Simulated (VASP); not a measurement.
# TiSi3O8 (Cmmm) in VASP: settings compared

Aim: see how the results for TiSi3O8 move with the level of theory and the settings. Levels: PBEsol, PBE. Tasks: single point.

Everything below comes from runs of VASP 6.6.1. Logs are shortened: lines on timing, memory, paths and dates and some standing lists are left out, and cuts for length are marked.

### 1 The cell of the first run

It takes space group Cmmm (No. 65, orthorhombic). Conventional cell: a = 6.025 Å, b = 6.121 Å, c = 5.511 Å, α = 90.00°, β = 90.00°, γ = 90.00°. Within 2.3 Å of Si (site symmetry mmm) lie 6 O at 1.76 to 1.87 Å. Within 2.4 Å of Si (site symmetry mm2) lie 6 O at 1.80 Å. Within 2.4 Å of O (site symmetry m2m) lie 3 Si at 1.80 to 1.87 Å and 1 O at 2.38 Å. O (site symmetry m) has 2 Si at 1.76 to 1.80 Å and 1 Ti at 1.91 Å within 2.3 Å. Within 2.4 Å of O (site symmetry m2m) lie 2 Si at 1.80 Å and 1 Ti at 1.95 Å and 1 O at 2.23 Å. Ti (site symmetry mmm) has 6 O at 1.91 to 1.95 Å within 2.5 Å.

### 2 Single point, PBEsol

The input, INCAR:

```
PREC = Accurate
ENCUT = 520
EDIFF = 1E-6
ISMEAR = -1
SIGMA = 0.02
LREAL = False
LASPH = True
NELM = 80
ALGO = Normal
ISIF = 2
LWAVE = False
LCHARG = False
GGA = PS
NBANDS = 48
```

The input, KPOINTS:

```
Automatic mesh
0
Gamma
  6 6 4
```

The input, POSCAR:

```
TiSi3O8
1.0
    3.0605409945     -3.0125911772      0.0000000000
    3.0605409945      3.0125911772      0.0000000000
    0.0000000000      0.0000000000      5.5106260107
Si O Ti
3 8 1
Direct
    0.5000000000      0.5000000000      0.0000000000
    0.0000000000      0.0000000000      0.7554472224
    0.0000000000      0.0000000000      0.2445527776
    0.1946981979      0.1946981979      0.0000000000
    0.8053018021      0.8053018021      0.0000000000
    0.7006940906      0.2993059094      0.7671730122
    0.2993059094      0.7006940906      0.7671730122
    0.1820836189      0.1820836189      0.5000000000
    0.8179163811      0.8179163811      0.5000000000
    0.7006940906      0.2993059094      0.2328269878
    0.2993059094      0.7006940906      0.2328269878
    0.5000000000      0.5000000000      0.5000000000
```

Potentials or basis: VASP PAW PBE potentials, release 64 (Si, O, Ti_sv).

Launch:

```sh
> cat potpaw_PBE.64/Si/POTCAR potpaw_PBE.64/O/POTCAR potpaw_PBE.64/Ti_sv/POTCAR > POTCAR
> mpirun -np 1 vasp_std > vasp.out
```

OUTCAR:

```text
PREC = Accurate
   ENCUT = 520
   EDIFF = 1E-6
   ISMEAR = -1
   LREAL = False
   LASPH = True
   NELM = 80
   ISIF = 2
   GGA = PS

 ion  position               nearest neighbor table
   1  0.500  0.500  0.000-   6 1.76   7 1.76  10 1.76  11 1.76   4 1.87   5 1.87  12 2.76  12 2.76

   2  0.000  0.000  0.755-   8 1.80   9 1.80   4 1.80   5 1.80   6 1.80   7 1.80   3 2.70   3 2.82

   3  0.000  0.000  0.245-   8 1.80   9 1.80   4 1.80   5 1.80  10 1.80  11 1.80   2 2.70   2 2.82

   4  0.195  0.195  0.000-   2 1.80   3 1.80   1 1.87
   5  0.805  0.805  0.000-   2 1.80   3 1.80   1 1.87
   6  0.701  0.299  0.767-   1 1.76   2 1.80  12 1.91
   7  0.299  0.701  0.767-   1 1.76   2 1.80  12 1.91
   8  0.182  0.182  0.500-   2 1.80   3 1.80  12 1.95
   9  0.818  0.818  0.500-   2 1.80   3 1.80  12 1.95
  10  0.701  0.299  0.233-   1 1.76   3 1.80  12 1.91
  11  0.299  0.701  0.233-   1 1.76   3 1.80  12 1.91
  12  0.500  0.500  0.500-   6 1.91   7 1.91  10 1.91  11 1.91   8 1.95   9 1.95   1 2.76   1 2.76

  LATTYP: Found a base centered orthorhombic cell.
 ALAT       =     6.0251823544
 B/A-ratio  =     1.0159164701
 C/A-ratio  =     0.9145990422

  Lattice vectors:

 A1 = (  -3.0605409945,  -3.0125911772,   0.0000000000)
 A2 = (   3.0605409945,  -3.0125911772,   0.0000000000)
 A3 = (   0.0000000000,   0.0000000000,   5.5106260107)

Analysis of symmetry for initial positions (statically):
=====================================================================
 Subroutine PRICEL returns:
 Original cell was already a primitive cell.

 Routine SETGRP: Setting up the symmetry group for a
 base centered orthorhombic supercell.

 Subroutine GETGRP returns: Found  8 space group operations
 (whereof  8 operations were pure point group operations)
 out of a pool of  8 trial point group operations.

The static configuration has the point symmetry D_2h.

Analysis of symmetry for dynamics (positions and initial velocities):
=====================================================================
 Subroutine PRICEL returns:
 Original cell was already a primitive cell.

 Routine SETGRP: Setting up the symmetry group for a
 base centered orthorhombic supercell.

 Subroutine GETGRP returns: Found  8 space group operations
 (whereof  8 operations were pure point group operations)
 out of a pool of  8 trial point group operations.

The dynamic configuration has the point symmetry D_2h.

 Subroutine INISYM returns: Found  8 space group operations
 (whereof  8 operations are pure point group operations),
 and found     1 'primitive' translations

----------------------------------------------------------------------------------------

                                     Primitive cell

  volume of cell :     101.6177

  direct lattice vectors                    reciprocal lattice vectors
     3.060540995 -3.012591177  0.000000000     0.163369810 -0.165970080  0.000000000
     3.060540995  3.012591177  0.000000000     0.163369810  0.165970080  0.000000000
     0.000000000  0.000000000  5.510626011     0.000000000  0.000000000  0.181467586

  length of vectors
     4.294486789  4.294486789  5.510626011     0.232885728  0.232885728  0.181467586

  position of ions in fractional coordinates (direct lattice)
     0.500000000  0.500000000  0.000000000
     0.000000000  0.000000000  0.755447222
     0.000000000  0.000000000  0.244552778
     0.194698198  0.194698198  0.000000000
     0.805301802  0.805301802  0.000000000
     0.700694091  0.299305909  0.767173012
     0.299305909  0.700694091  0.767173012
     0.182083619  0.182083619  0.500000000
     0.817916381  0.817916381  0.500000000
     0.700694091  0.299305909  0.232826988
     0.299305909  0.700694091  0.232826988
     0.500000000  0.500000000  0.500000000

  ion indices of the primitive-cell ions
   primitive index   ion index
                 1           1
                 2           2
                 3           3
                 4           4
                 5           5
                 6           6
                 7           7
                 8           8
                 9           9
                10          10
                11          11
                12          12

----------------------------------------------------------------------------------------

 KPOINTS: Automatic mesh

Automatic generation of k-mesh.
 Grid dimensions read from file:
 generate k-points for:    6    6    4

 Generating k-lattice:

  Cartesian coordinates                     Fractional coordinates (reciprocal lattice)
     0.027228302 -0.027661680  0.000000000     0.166666667  0.000000000  0.000000000
     0.027228302  0.027661680  0.000000000     0.000000000  0.166666667  0.000000000
     0.000000000  0.000000000  0.045366897     0.000000000  0.000000000  0.250000000

  Length of vectors
     0.038814288  0.038814288  0.045366897

  Shift w.r.t. Gamma in fractional coordinates (k-lattice)
     0.000000000  0.000000000  0.000000000

 Subroutine IBZKPT returns following result:
 ===========================================

 Found     39 irreducible k-points:

 Following reciprocal coordinates:
            Coordinates               Weight
  0.000000  0.000000  0.000000      1.000000
  0.166667  0.000000  0.000000      4.000000
  0.333333  0.000000  0.000000      4.000000
  0.500000  0.000000  0.000000      2.000000
  0.166667  0.166667  0.000000      2.000000
  0.333333  0.166667  0.000000      4.000000
[... 16 lines left out ...]
  0.333333  0.333333  0.250000      4.000000
  0.500000  0.333333  0.250000      8.000000
 [... further k-points ...]
   k-points           NKPTS =     39   k-points in BZ     NKDIM =     39   number of bands    NBANDS=     48
   number of dos      NEDOS =    301   number of ions     NIONS =     12
   total plane-waves  NPLWV =  43008
   dimension x,y,z NGX =    32 NGY =   32 NGZ =   42
   dimension x,y,z NGXF=    64 NGYF=   64 NGZF=   84
   ions per type =               3   8   1
   NGX,Y,Z   is equivalent  to a cutoff of  12.39, 12.39, 12.67 a.u.
   NGXF,Y,Z  is equivalent  to a cutoff of  24.78, 24.78, 25.34 a.u.
 SYSTEM =  unknown system
   PREC   = accura    normal or accurate (medium, high low for compatibility)
   ISTART =      0    job   : 0-new  1-cont  2-samecut
   ICHARG =      2    charge: 1-file 2-atom 10-const
   ISPIN  =      1    spin polarized calculation?
   LNONCOLLINEAR =      F non collinear calculations
   LSORBIT =      F    spin-orbit coupling
   LASPH  =      T    aspherical Exc in radial PAW
   ENCUT  =  520.0 eV  38.22 Ry    6.18 a.u.   7.98  7.98 10.25*2*pi/ulx,y,z
   NELM   =     80;   NELMIN=  2; NELMDL= -5     # of ELM steps
   EDIFF  = 0.1E-05   stopping-criterion for ELM
   LREAL  =      F    real-space projection
   EDIFFG = 0.1E-04   stopping-criterion for IOM
   NSW    =      0    number of steps for IOM
   IBRION =     -1    ionic relax: 0-MD 1-quasi-New 2-CG
   NFREE  =      0    steps in history (QN), initial steepest desc. (CG)
   ISIF   =      2    stress and relaxation
   ISYM   =      2    0-nonsym 1-usesym 2-fastsym
   POTIM  = 0.5000    time-step for ionic-motion
   TEBEG  =    0.0;   TEEND  =   0.0 temperature during run
   PSTRESS=    0.0 pullay stress
   NELECT =      72.0000    total number of electrons
   NUPDOWN=      -1.0000    fix difference up-down
   EMIN   =  10.00;   EMAX   =-10.00  energy-range for DOS
   EFERMI =   0.00;   METHOD = LEGACY
   ISMEAR =    -1;   SIGMA  =   0.02  broadening in eV -4-tet -1-fermi 0-gaus
   EFERMI_NEDOS =   21; number of points for ismear=-14 and -15
   IALGO  =     38    algorithm
   IMIX   =      4    mixing-type and parameters
     AMIX     =   0.40;   BMIX     =  1.00
     AMIX_MAG =   1.60;   BMIX_MAG =  1.00
  volume/ion in A,a.u.               =       8.47        57.15
  Fermi-wavevector in a.u.,A,eV,Ry     =   1.459472  2.758003 28.981221  2.130060
  Thomas-Fermi vector in A             =   2.576035
   LORBIT       =      0    0 simple, 1 ext, 2 COOP (PROOUT), +10 PAW based schemes
   GGA     = PS    functional components
   LHFCALC =     F    Hartree Fock is set to
   AEXX    =    0.0000 exact exchange contribution
   IVDW    =     0    specifies the selected vdW correction
   LEPSILON=     F    determine dielectric tensor
   LRPA    =     F    only Hartree local field effects (RPA)
 non-spin polarized calculation
  energy-cutoff  :      520.00
  volume of cell :      101.62
 maximum number of plane-waves:      2764
   NGX = 15   NGY = 15   NGZ = 21

 number of electron      72.0000003 magnetization

 Free energy of the ion-electron system (eV)
  ---------------------------------------------------
  ext. energy  EPLUGINS =         0.00000000
  ---------------------------------------------------
  free energy    TOTEN  =      -100.76725937 eV

  energy without entropy =     -100.76725937  energy(sigma->0) =     -100.76725937

 E-fermi :   7.4965     XC(G=0): -12.2689

 val. band max:        7.1200448198   @ k =   0.0000   0.0000   0.0000
 cond. band min:       8.8399990565   @ k =   0.0000   0.0000   0.0000
 fundamental gap:      1.7199542368
 Fermi energy:         7.4964528020

 k-point     1 :       0.0000    0.0000    0.0000
  band No.  band energies     occupation
      1     -49.8660      2.00000
      2     -26.4777      2.00000
      3     -26.2932      2.00000
      4     -26.1325      2.00000
      5     -14.3296      2.00000
      6     -12.1231      2.00000
[... 40 lines left out ...]
     47      17.6856      0.00000
     48      18.5915      0.00000

 k-point     2 :       0.1667    0.0000    0.0000
  band No.  band energies     occupation
      1     -49.8659      2.00000
      2     -26.4774      2.00000
      3     -26.2940      2.00000
      4     -26.1336      2.00000
      5     -14.1980      2.00000
      6     -12.1065      2.00000
[... 40 lines left out ...]
     47      17.9027      0.00000
     48      18.3478      0.00000

 k-point     3 :       0.3333    0.0000    0.0000
  band No.  band energies     occupation
      1     -49.8658      2.00000
      2     -26.4768      2.00000
      3     -26.2958      2.00000
      4     -26.1359      2.00000
      5     -13.8234      2.00000
      6     -12.4584      2.00000
[... 40 lines left out ...]
     47      17.1079      0.00000
     48      17.4498      0.00000

 k-point     4 :       0.5000    0.0000    0.0000
  band No.  band energies     occupation
      1     -49.8658      2.00000
      2     -26.4765      2.00000
      3     -26.2967      2.00000
      4     -26.1369      2.00000
      5     -13.4049      2.00000
      6     -12.9809      2.00000
[... 958 lines left out ...]
     47      17.5055      0.00000
     48      18.4199      0.00000

 k-point    23 :       0.3333    0.3333    0.2500
  band No.  band energies     occupation
      1     -49.8656      2.00000
      2     -26.4773      2.00000
      3     -26.2975      2.00000
      4     -26.1389      2.00000
      5     -13.3472      2.00000
      6     -12.2146      2.00000
[... 40 lines left out ...]
     47      18.1952      0.00000
     48      18.6731      0.00000

 k-point    24 :       0.5000    0.3333    0.2500
  band No.  band energies     occupation
      1     -49.8656      2.00000
      2     -26.4770      2.00000
      3     -26.2983      2.00000
      4     -26.1394      2.00000
      5     -13.1091      2.00000
      6     -12.4717      2.00000
[... 40 lines left out ...]
     47      18.0683      0.00000
     48      18.4045      0.00000

 [... further k-points ...]

------------------------ aborting loop because EDIFF is reached ----------------------------------------

  FORCE on cell =-STRESS in cart. coord.  units (eV):
  Direction    XX          YY          ZZ          XY          YZ          ZX
  --------------------------------------------------------------------------------------
  -------------------------------------------------------------------------------------
  Total        0.2072031      0.3144479      0.6668954     -0.0000000      0.0000000      0.0000000
  in kB        3.2669121      4.9578109     10.5147511     -0.0000000      0.0000000      0.0000000
  external PRESSURE =       6.2464914 kB  Pullay stress =       0.0000000 kB

 VOLUME and BASIS-vectors are now :
 -----------------------------------------------------------------------------
  energy-cutoff  :      520.00
  volume of cell :      101.62
      direct lattice vectors                 reciprocal lattice vectors
     3.060540995 -3.012591177  0.000000000     0.163369810 -0.165970080  0.000000000
     3.060540995  3.012591177  0.000000000     0.163369810  0.165970080  0.000000000
     0.000000000  0.000000000  5.510626011     0.000000000  0.000000000  0.181467586

 POSITION                                       TOTAL-FORCE (eV/Angst)
 -----------------------------------------------------------------------------------
      3.06054      0.00000      0.00000        -0.000000      0.000000     -0.000000
      0.00000      0.00000      4.16299        -0.000000      0.000000     -0.010584
      0.00000      0.00000      1.34764        -0.000000      0.000000      0.010584
      1.19176      0.00000      0.00000         0.036339      0.000000     -0.000000
      4.92932      0.00000      0.00000        -0.036339      0.000000     -0.000000
      3.06054     -1.20922      4.22760        -0.000000     -0.038100      0.003080
      3.06054      1.20922      4.22760        -0.000000      0.038100      0.003080
      1.11455      0.00000      2.75531         0.005806      0.000000     -0.000000
      5.00653      0.00000      2.75531        -0.005806      0.000000     -0.000000
      3.06054     -1.20922      1.28302        -0.000000     -0.038100     -0.003080
      3.06054      1.20922      1.28302        -0.000000      0.038100     -0.003080
      3.06054      0.00000      2.75531        -0.000000      0.000000     -0.000000
 -----------------------------------------------------------------------------------
    total drift:                               -0.000000     -0.000000      0.000000

  FREE ENERGIE OF THE ION-ELECTRON SYSTEM (eV)
  ---------------------------------------------------
  free  energy   TOTEN  =      -100.7672593674 eV

  energy  without entropy=     -100.7672593674  energy(sigma->0) =     -100.76725937
```

It took 96 s on 1 thread of Intel Xeon Platinum 8488C (Sapphire Rapids), shared host; peak memory 0.29 GiB.

Results:

| Quantity | Value |
| --- | --- |
| Free energy | -100.7673 eV |
| Pressure | 0.6 GPa |
| Largest force | 0.038 eV/Å |
| Band gap on the k mesh | 1.72 eV |

Forces on the atoms (eV/Å):
```
Si   0.000  0.000  0.000
Si   0.000  0.000 -0.011
Si   0.000  0.000  0.011
O    0.036  0.000  0.000
O   -0.036  0.000  0.000
O    0.000 -0.038  0.003
O    0.000  0.038  0.003
O    0.006  0.000  0.000
O   -0.006  0.000  0.000
O    0.000 -0.038 -0.003
O    0.000  0.038 -0.003
Ti   0.000  0.000  0.000
```

Caveat: the PAW data sets were made with another functional, which shifts forces and pressure a little.

### 3 Single point, PBE

This run uses another cell than the first one, of 8.69 Å³/atom.

The input, INCAR:

```
SYSTEM = TiSi3O8
  PREC = Accurate
  ENCUT = 520
  EDIFF = 1E-6
  ISMEAR = -1
  SIGMA = 0.02
  LREAL = .FALSE.
  LASPH = .TRUE.
  NELM = 80
  ALGO = Normal
  ISIF = 2
  LWAVE = .FALSE.
  LCHARG = .FALSE.
  GGA = PE
  NBANDS = 48
```

The input, KPOINTS:

```
regular mesh
0
G
  6 6 4
  0 0 0
```

The input, POSCAR:

```
TiSi3O8
1.0
    3.0929592192     -3.0417127615      0.0000000000
    3.0929592192      3.0417127615      0.0000000000
    0.0000000000      0.0000000000      5.5427672250
Si O Ti
3 8 1
Direct
    0.5000000000      0.5000000000      0.0000000000
    0.0000000000      0.0000000000      0.7555488454
    0.0000000000      0.0000000000      0.2444511546
    0.1935194336      0.1935194336      0.0000000000
    0.8064805664      0.8064805664      0.0000000000
    0.6999453982      0.3000546018      0.7673934295
    0.3000546018      0.6999453982      0.7673934295
    0.1813282200      0.1813282200      0.5000000000
    0.8186717800      0.8186717800      0.5000000000
    0.6999453982      0.3000546018      0.2326065705
    0.3000546018      0.6999453982      0.2326065705
    0.5000000000      0.5000000000      0.5000000000
```

Potentials or basis: VASP PAW PBE potentials, release 64 (Si, O, Ti_sv).

Launch:

```sh
> cat potpaw_PBE.64/Si/POTCAR potpaw_PBE.64/O/POTCAR potpaw_PBE.64/Ti_sv/POTCAR > POTCAR
> mpirun -np 1 vasp_std > vasp.out
```

Run time: 1.8 min. Hardware: 1 thread of Intel Xeon Platinum 8488C (Sapphire Rapids), shared host; peak memory 0.29 GiB.

Results (log left out):

```
Free energy            : -95.5423 eV
Pressure               : 0.3 GPa
Largest force          : 0.041 eV/Å
Band gap on the k mesh : 1.75 eV
```

Forces in eV/Å, atoms in the order of the input:
```
Si   0.000  0.000  0.000
Si   0.000  0.000 -0.009
Si   0.000  0.000  0.009
O    0.022  0.000  0.000
O   -0.022  0.000  0.000
O    0.000 -0.036  0.019
O    0.000  0.036  0.019
O   -0.014  0.000  0.000
O    0.014  0.000  0.000
O    0.000 -0.036 -0.019
O    0.000  0.036 -0.019
Ti   0.000  0.000  0.000
```

Stress tensor (GPa, compression positive):
```
0.07 0.00 0.00
0.00 0.16 0.00
0.00 0.00 0.62
```

Levels at points of the mesh, in eV from the valence-band top:
```
           k point  band 33  band 34  band 35  band 36  band 37  band 38  band 39  band 40
(0.00, 0.00, 0.00)    -1.58    -0.75    -0.66     0.00     1.75     2.90     2.95     4.70
(0.50, 0.00, 0.00)    -1.60    -1.45    -1.08    -0.84     1.96     2.56     2.58     5.76
(0.50, 0.50, 0.00)    -1.78    -1.55    -1.25    -0.98     1.75     2.61     2.76     4.68
(0.00, 0.00, 0.50)    -1.28    -1.14    -0.90    -0.43     2.15     2.81     2.91     4.95
(0.50, 0.00, 0.50)    -1.41    -1.30    -1.23    -0.87     2.25     2.57     2.71     5.27
(0.50, 0.50, 0.50)    -1.74    -1.45    -1.42    -1.34     2.31     2.41     2.88     4.85
```

A k mesh can miss the band edges.

(Continued in part 2 of 2.)
